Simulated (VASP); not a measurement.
Set up this calculation in VASP 6.6.1, as the native input.

* Task: relaxation of cell and atoms
* Functional: LDA
* Potentials or basis: VASP PAW LDA potentials, release 64 (Al, N)
* Cutoff: 600 eV
* k mesh: 10 × 10 × 10
* Occupations: gaussian, width 0.01 eV
* Spin: no spin polarisation
* Target pressure: 12 GPa
* Dipole correction: no
* Further INCAR settings: ALGO = Normal; EDIFF = 1e-07; IBRION = 2; EDIFFG = -0.001; NSW = 80; ISIF = 3

The structure of AlN lies in POSCAR:

```
AlN
1.0
    0.0000000000      2.1711406870      2.1711406870
    2.1711406870      0.0000000000      2.1711406870
    2.1711406870      2.1711406870      0.0000000000
Al N
1 1
Direct
    0.0000000000      0.0000000000      0.0000000000
    0.7500000000      0.7500000000      0.7500000000
```

One way to write it, as run:

INCAR

```
SYSTEM = AlN
PREC = Accurate
ENCUT = 600
EDIFF = 1E-7
ISMEAR = 0
SIGMA = 0.01
LREAL = .FALSE.
LASPH = .TRUE.
NELM = 120
ALGO = Normal
ISIF = 3
LWAVE = .FALSE.
LCHARG = .FALSE.
IBRION = 2
NSW = 80
EDIFFG = -0.001
PSTRESS = 120.0
GGA_COMPAT = .FALSE.
NELMIN = 4
```

KPOINTS

```
regular mesh
0
G
  10 10 10
  0 0 0
```

Potentials or basis: VASP PAW LDA potentials, release 64 (Al, N).

Command:

```sh
$ cat potpaw_LDA.64/Al/POTCAR potpaw_LDA.64/N/POTCAR > POTCAR
$ mpirun -np 1 vasp_std > vasp.out
```

Results of the run:

| Item | Value |
| --- | --- |
| Relaxed volume | 9.75 Å³/atom |
| Relaxed cell | a = 3.021 Å, b = 3.021 Å, c = 3.021 Å, α = 60.00°, β = 60.00°, γ = 60.00° |
| Space group after relaxing (to 0.1 Å) | F-43m (No. 216) |
| Energy change on relaxing (the run minimises the enthalpy) | +18.4 meV/atom |
| Ionic steps | 6 |
| Pressure after relaxing | 12.0 GPa |
| Band gap on the k mesh | 3.25 eV (least direct gap 4.84 eV) |

Caveat: the cell is relaxed towards a set pressure, so the run minimises the enthalpy, not the energy.

Run time: 43 s on 1 thread of Intel Xeon 8481C, on a shared host, peak memory 0.14 GiB.
